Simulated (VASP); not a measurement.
Write the native input for VASP 6.6.1 that does the following.

* Task: single point
* Functional: PBE
* Potentials or basis: VASP PAW PBE potentials, release 64 (Nb_sv, C)
* Cutoff: 600 eV
* k mesh: 10 × 10 × 10
* Occupations: gaussian, width 0.021 eV
* Spin: no spin polarisation
* Dipole correction: no
* Further INCAR settings: ALGO = Normal; EDIFF = 1e-06; NBANDS = 16

The structure of NbC (Niobocarbide) lies in POSCAR:

```
NbC
1.0
    0.0000000000      2.2345500000      2.2345500000
    2.2345500000      0.0000000000      2.2345500000
    2.2345500000      2.2345500000      0.0000000000
Nb C
1 1
Direct
    0.0000000000      0.0000000000      0.0000000000
    0.5000000000      0.5000000000      0.5000000000
```

The input as run:

INCAR

```
SYSTEM = NbC
ALGO = Normal
EDIFF = 1E-6
ENCUT = 600
GGA = PE
GGA_COMPAT = .False.
ISIF = 2
ISMEAR = 0
LASPH = .True.
LCHARG = .False.
LREAL = .False.
LWAVE = .False.
NBANDS = 16
NELM = 120
PREC = Accurate
SIGMA = 0.020999999999999998
```

KPOINTS

```
k-points
0
Gamma
  10 10 10
  0 0 0
```

Potentials or basis: VASP PAW PBE potentials, release 64 (Nb_sv, C).

Run with:

```console
$ cat potpaw_PBE.64/Nb_sv/POTCAR potpaw_PBE.64/C/POTCAR > POTCAR
$ mpirun -np 1 vasp_std > vasp.out
```

Results of the run:

```json
{"Pressure": "2.5 GPa"}
```

It took 12 s on 1 thread of Intel(R) Xeon(R) 6975P-C (Granite Rapids) (shared host), peak memory 0.17 GiB.
